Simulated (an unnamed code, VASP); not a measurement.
## Be2Pt in VASP and in the unnamed code

Contents of INCAR:

```
PREC = Accurate
ENCUT = 600
EDIFF = 1E-7
ISMEAR = 0
SIGMA = 0.1
LREAL = F
LASPH = T
NELM = 120
ALGO = Normal
ISIF = 3
LWAVE = F
LCHARG = F
GGA = PE
IBRION = 2
NSW = 90
EDIFFG = -0.04
GGA_COMPAT = F
NELMIN = 4
```

KPOINTS

```
Automatic mesh
0
Gamma
  6 6 6
```

POSCAR

```
Be2Pt
1.0
   -2.6446383440      2.6446383440      2.2014000179
    2.6446383440     -2.6446383440      2.2014000179
    2.6446383440      2.6446383440     -2.2014000179
Be Pt
4 2
Direct
    0.6670000000      0.1670000000      0.8340000000
    0.1670000000      0.3330000000      0.5000000000
    0.3330000000      0.8330000000      0.1660000000
    0.8330000000      0.6670000000      0.5000000000
    0.2500000000      0.2500000000      0.0000000000
    0.7500000000      0.7500000000      0.0000000000
```

Input for the unnamed code:

```yaml
crystal:
  lattice:
    - [-2.644638344, 2.644638344, 2.2014000179]
    - [2.644638344, -2.644638344, 2.2014000179]
    - [2.644638344, 2.644638344, -2.2014000179]
  atoms:
    - { symbol: Be, position: [0.667, 0.167, 0.834] }
    - { symbol: Be, position: [0.167, 0.333, 0.5] }
    - { symbol: Be, position: [0.333, 0.833, 0.166] }
    - { symbol: Be, position: [0.833, 0.667, 0.5] }
    - { symbol: Pt, position: [0.25, 0.25, 0.0] }
    - { symbol: Pt, position: [0.75, 0.75, 0.0] }
basis:
  ecutwfc: 420
kpoints:
  mp_grid: { grid: [6, 6, 6] }
hamiltonian:
  xc: pbe
scf:
  occupations: { method: gaussian, width: 0.1 }
  lower_state_search: "off"
output:
  forces: true
  stress: true
  eigenvalues: true
relax:
  adjacent_minimum: "off"
  f_tol: 0.04
  max_steps: 70
  cell: { stress_tol: 0.4 }
```

Alike in both runs: task relaxation of cell and atoms; functional PBE; k mesh 6 × 6 × 6; occupations gaussian, width 0.1 eV; no spin polarisation.

|  | VASP | unnamed code |
| --- | --- | --- |
| version | VASP 6.6.1 | unnamed code |
| potentials or method | VASP PAW PBE potentials, release 64 (Be, Pt) | scalar-relativistic, plane waves, PAW |
| plane-wave cutoff (eV) | 600 | 420 |
| valence electrons in the cell | 28 | 44 |

The unnamed code gave:

| Property | Result |
| --- | --- |
| gap on the k mesh at the Fermi level, each at its own relaxed structure (eV) | none |
| relaxed volume (Å³/atom) | 13.23 |
| relaxed length of the cell vector where the two differ most in proportion (Å) | 4.691 |

Estimate VASP's values.

gap on the k mesh at the Fermi level, each at its own relaxed structure (eV): none; relaxed volume (Å³/atom): 13.20; relaxed length of the cell vector where the two differ most in proportion (Å): 4.687.

A gap of «none» marks a metal or a gap that the smearing closes. VASP's potentials hold 28 valence electrons a cell and the unnamed code's 44, so a difference there can come from the potentials and not from the codes.

Spin-orbit coupling is off throughout. Noted on VASP's run: the volume moved by over 15 %.

How long it took:

|  | VASP | unnamed code |
| --- | --- | --- |
| wall time | not given | 39 s |
| run on | 1 core | 1 thread |
| processor | Intel Xeon Platinum 8559C (Emerald Rapids) | Intel Xeon Platinum 8488C (Sapphire Rapids) |
| launch command | `mpirun -np 1 vasp_std > vasp.out` | `dft run input.yaml --threads 1 --pin off --max-ram 2560MiB --backend cpu --events-out ev --progress --plain --runs-dir out` |

Each run was timed once on a host shared with other jobs, which can slow it. The unnamed code's time covers its whole relaxation, of 11 steps. The unnamed code was a development build.
